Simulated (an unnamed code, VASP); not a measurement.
**Al3Ni: VASP beside the unnamed code**

```
Al Ni
1.0
     6.55891    0.00000    0.00000
     0.00000    7.30434    0.00000
     0.00000    0.00000    4.77057
Al Ni
12 4
Direct
  0.00986 0.25000 0.91440
  0.17134 0.44395 0.36525
  0.17134 0.05605 0.36525
  0.32866 0.55605 0.86525
  0.67134 0.44395 0.13475
  0.82866 0.94395 0.63475
  0.67134 0.05605 0.13475
  0.82866 0.55605 0.63475
  0.32866 0.94395 0.86525
  0.50986 0.25000 0.58560
  0.99014 0.75000 0.08560
  0.49014 0.75000 0.41440
  0.87073 0.25000 0.44300
  0.37073 0.25000 0.05700
  0.12927 0.75000 0.55700
  0.62927 0.75000 0.94300
```

Alike in both runs: functional PBEsol; k mesh 6 × 6 × 8; occupations gaussian, width 0.1 eV; no spin polarisation.

The unnamed code relaxed the structure, and its values are those at the end. VASP's run is a single point on that final structure, the one shown.

|  | VASP | unnamed code |
| --- | --- | --- |
| version | VASP 6.6.1 | unnamed code |
| potentials or method | VASP PAW PBE potentials, release 64 (Al, Ni) | scalar-relativistic, plane waves, PAW |
| plane-wave cutoff (eV) | 520 | 420 |
| valence electrons in the cell | 76 | 108 |

|  | VASP | unnamed code | unnamed code less VASP |
| --- | --- | --- | --- |
| gap on the k mesh at the Fermi level (eV) | none | none | - |
| pressure (GPa) | 0.7 | 0.6 | -0.08 |
| rms of the force components (eV/Å) | 0.005 | 0.002 | -0.0031 |

VASP's potentials were made for PBE, not for PBEsol. A gap of «none» marks a metal or a gap that the smearing closes. VASP's potentials hold 76 valence electrons a cell and the unnamed code's 108, so a difference there can come from the potentials and not from the codes. The unnamed code's warnings: stress scf threshold loose.

Time and hardware:

|  | VASP | unnamed code |
| --- | --- | --- |
| wall time | not given | 101 s |
| run on | 1 core | 4 threads |
| processor | virtual AMD Turin | AMD EPYC 7R43 (Zen 3) |
| launch command | `mpirun -np 1 vasp_std > vasp.out` | `dft run input.yaml --threads 4 --pin off --max-ram 10240MiB --backend cpu --events-out ev --progress --plain --runs-dir out` |

Each run was timed once on a shared host, so it is rough. The unnamed code's time covers its whole relaxation, of 3 steps. The unnamed code was a development build. These times show the scale of the cost.
